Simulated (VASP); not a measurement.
# ZrO2 (l.b) (Fm-3m) in VASP: single point with LDA

Aim: the single point of ZrO2 (l.b) with LDA.

Everything below comes from runs of VASP 6.6.1. Logs are shortened: lines on timing, memory, paths and dates and some standing lists are left out, and cuts for length are marked.

## Step 1: The cell of the first run

Symmetry: Fm-3m, No. 225, cubic system. The conventional cell has a = 5.070 Å, b = 5.070 Å, c = 5.070 Å, α = 90.00°, β = 90.00°, γ = 90.00°. Zr (site symmetry m-3m) has 8 O at 2.20 Å within 2.9 Å. Within 2.9 Å of O (site symmetry -43m) lie 4 Zr at 2.20 Å and 6 O at 2.54 Å.

## Step 2: Single point, LDA

Contents of INCAR:

```
SYSTEM = ZrO2
  PREC = Accurate
  ENCUT = 600
  EDIFF = 1E-6
  ISMEAR = 0
  SIGMA = 0.1
  LREAL = .False.
  LASPH = .True.
  NELM = 120
  ALGO = Normal
  ISIF = 2
  LWAVE = .False.
  LCHARG = .True.
  LELF = .True.
  LVHAR = .True.
  NBANDS = 19
  GGA_COMPAT = .False.
```

Contents of KPOINTS:

```
Automatic mesh
0
Gamma
  6 6 6
  0 0 0
```

Contents of POSCAR:

```
ZrO2
1.0
    0.0000000000      2.5350000000      2.5350000000
    2.5350000000      0.0000000000      2.5350000000
    2.5350000000      2.5350000000      0.0000000000
Zr O
1 2
Direct
    0.0000000000      0.0000000000      0.0000000000
    0.2500000000      0.2500000000      0.2500000000
    0.7500000000      0.7500000000      0.7500000000
```

Potentials or basis: VASP PAW LDA potentials, release 64 (Zr_sv, O).

The run is started by

```sh
cat potpaw_LDA.64/Zr_sv/POTCAR potpaw_LDA.64/O/POTCAR > POTCAR
mpirun -np 1 vasp_std > vasp.out
```

OUTCAR:

```text
SYSTEM = ZrO2
   PREC = Accurate
   ENCUT = 600
   EDIFF = 1E-6
   ISMEAR = 0
   LREAL = .False.
   LASPH = .True.
   NELM = 120
   ISIF = 2

 ion  position               nearest neighbor table
   1  0.000  0.000  0.000-   3 2.20   3 2.20   3 2.20   2 2.20   3 2.20   2 2.20   2 2.20   2 2.20

   2  0.250  0.250  0.250-   1 2.20   1 2.20   1 2.20   1 2.20
   3  0.750  0.750  0.750-   1 2.20   1 2.20   1 2.20   1 2.20

  LATTYP: Found a face centered cubic cell.
 ALAT       =     5.0700000000

  Lattice vectors:

 A1 = (   0.0000000000,   2.5350000000,   2.5350000000)
 A2 = (   2.5350000000,   0.0000000000,   2.5350000000)
 A3 = (   2.5350000000,   2.5350000000,   0.0000000000)

Analysis of symmetry for initial positions (statically):
=====================================================================
 Subroutine PRICEL returns:
 Original cell was already a primitive cell.

 Routine SETGRP: Setting up the symmetry group for a
 face centered cubic supercell.

 Subroutine GETGRP returns: Found 48 space group operations
 (whereof 48 operations were pure point group operations)
 out of a pool of 48 trial point group operations.

The static configuration has the point symmetry O_h .

Analysis of symmetry for dynamics (positions and initial velocities):
=====================================================================
 Subroutine PRICEL returns:
 Original cell was already a primitive cell.

 Routine SETGRP: Setting up the symmetry group for a
 face centered cubic supercell.

 Subroutine GETGRP returns: Found 48 space group operations
 (whereof 48 operations were pure point group operations)
 out of a pool of 48 trial point group operations.

The dynamic configuration has the point symmetry O_h .

 Subroutine INISYM returns: Found 48 space group operations
 (whereof 48 operations are pure point group operations),
 and found     1 'primitive' translations

----------------------------------------------------------------------------------------

                                     Primitive cell

  volume of cell :      32.5810

  direct lattice vectors                    reciprocal lattice vectors
     0.000000000  2.535000000  2.535000000    -0.197238659  0.197238659  0.197238659
     2.535000000  0.000000000  2.535000000     0.197238659 -0.197238659  0.197238659
     2.535000000  2.535000000  0.000000000     0.197238659  0.197238659 -0.197238659

  length of vectors
     3.585031381  3.585031381  3.585031381     0.341627378  0.341627378  0.341627378

[... 73 lines left out ...]
   EDIFF  = 0.1E-05   stopping-criterion for ELM
   LREAL  =      F    real-space projection
   EDIFFG = 0.1E-04   stopping-criterion for IOM
   NSW    =      0    number of steps for IOM
   IBRION =     -1    ionic relax: 0-MD 1-quasi-New 2-CG
   NFREE  =      0    steps in history (QN), initial steepest desc. (CG)
   ISIF   =      2    stress and relaxation
   ISYM   =      2    0-nonsym 1-usesym 2-fastsym
   POTIM  = 0.5000    time-step for ionic-motion
   TEBEG  =    0.0;   TEEND  =   0.0 temperature during run
   PSTRESS=    0.0 pullay stress
   NELECT =      24.0000    total number of electrons
   NUPDOWN=      -1.0000    fix difference up-down
   EMIN   =  10.00;   EMAX   =-10.00  energy-range for DOS
   EFERMI =   0.00;   METHOD = LEGACY
   ISMEAR =     0;   SIGMA  =   0.10  broadening in eV -4-tet -1-fermi 0-gaus
   EFERMI_NEDOS =   21; number of points for ismear=-14 and -15
   IALGO  =     38    algorithm
   IMIX   =      4    mixing-type and parameters
     AMIX     =   0.40;   BMIX     =  1.00
     AMIX_MAG =   1.60;   BMIX_MAG =  1.00
  volume/ion in A,a.u.               =      10.86        73.29
  Fermi-wavevector in a.u.,A,eV,Ry     =   1.478509  2.793977 29.742181  2.185989
  Thomas-Fermi vector in A             =   2.592781
   LORBIT       =      0    0 simple, 1 ext, 2 COOP (PROOUT), +10 PAW based schemes
   GGA     = CA    functional components
   LHFCALC =     F    Hartree Fock is set to
   AEXX    =    0.0000 exact exchange contribution
   IVDW    =     0    specifies the selected vdW correction
   LEPSILON=     F    determine dielectric tensor
   LRPA    =     F    only Hartree local field effects (RPA)
 non-spin polarized calculation
 Gauss-broadening in eV      SIGMA  =   0.10
  energy-cutoff  :      600.00
  volume of cell :       32.58
 maximum number of plane-waves:      1106
 NGX is ok and might be reduce to    30
   NGX = 15   NGY = 15   NGZ = 15

 number of electron      23.9999996 magnetization

 Free energy of the ion-electron system (eV)
  ---------------------------------------------------
  ext. energy  EPLUGINS =         0.00000000
  ---------------------------------------------------
  free energy    TOTEN  =       -31.36003408 eV

  energy without entropy =      -31.36003408  energy(sigma->0) =      -31.36003408

 E-fermi :   7.6883     XC(G=0): -12.3384

 val. band max:        7.0749537437   @ k =   0.5000   0.5000   0.0000
 cond. band min:      10.3379993371   @ k =   0.0000   0.0000   0.0000
 fundamental gap:      3.2630455935
 Fermi energy:         7.6882707124

 k-point     1 :       0.0000    0.0000    0.0000
  band No.  band energies     occupation
      1     -40.6051      2.00000
      2     -18.5934      2.00000
      3     -18.5934      2.00000
      4     -18.5934      2.00000
      5     -10.9068      2.00000
      6      -8.1920      2.00000
[... 329 lines left out ...]
      6      -8.8394      2.00000
[... 11 lines left out ...]
     18      19.5183      0.00000
     19      21.8371      0.00000

------------------------ aborting loop because EDIFF is reached ----------------------------------------

  FORCE on cell =-STRESS in cart. coord.  units (eV):
  Direction    XX          YY          ZZ          XY          YZ          ZX
  --------------------------------------------------------------------------------------
  -------------------------------------------------------------------------------------
  Total       -1.2494054     -1.2494054     -1.2494054      0.0000000     -0.0000000     -0.0000000
  in kB      -61.4398405    -61.4398405    -61.4398405      0.0000000     -0.0000000     -0.0000000
  external PRESSURE =     -61.4398405 kB  Pullay stress =       0.0000000 kB

 VOLUME and BASIS-vectors are now :
 -----------------------------------------------------------------------------
  energy-cutoff  :      600.00
  volume of cell :       32.58
      direct lattice vectors                 reciprocal lattice vectors
     0.000000000  2.535000000  2.535000000    -0.197238659  0.197238659  0.197238659
     2.535000000  0.000000000  2.535000000     0.197238659 -0.197238659  0.197238659
     2.535000000  2.535000000  0.000000000     0.197238659  0.197238659 -0.197238659

 POSITION                                       TOTAL-FORCE (eV/Angst)
 -----------------------------------------------------------------------------------
      0.00000      0.00000      0.00000        -0.000000      0.000000      0.000000
      1.26750      1.26750      1.26750         0.000000      0.000000     -0.000000
      3.80250      3.80250      3.80250        -0.000000     -0.000000      0.000000
 -----------------------------------------------------------------------------------
    total drift:                                0.000000     -0.000000      0.000000

  FREE ENERGIE OF THE ION-ELECTRON SYSTEM (eV)
  ---------------------------------------------------
  free  energy   TOTEN  =       -31.3600340795 eV

  energy  without entropy=      -31.3600340795  energy(sigma->0) =      -31.36003408
```

Wall time 29 s (1 thread of Intel Xeon 8259CL, shared host); peak memory 0.15 GiB.

Results:

| Quantity | Value |
| --- | --- |
| Free energy | -31.3600 eV |
| Pressure | -6.1 GPa |
| Band gap on the k mesh | 3.26 eV, indirect (least direct gap 3.70 eV) |

A k mesh can miss the band edges. Expect the measured gap to be larger: semilocal functionals such as LDA lack the derivative discontinuity.
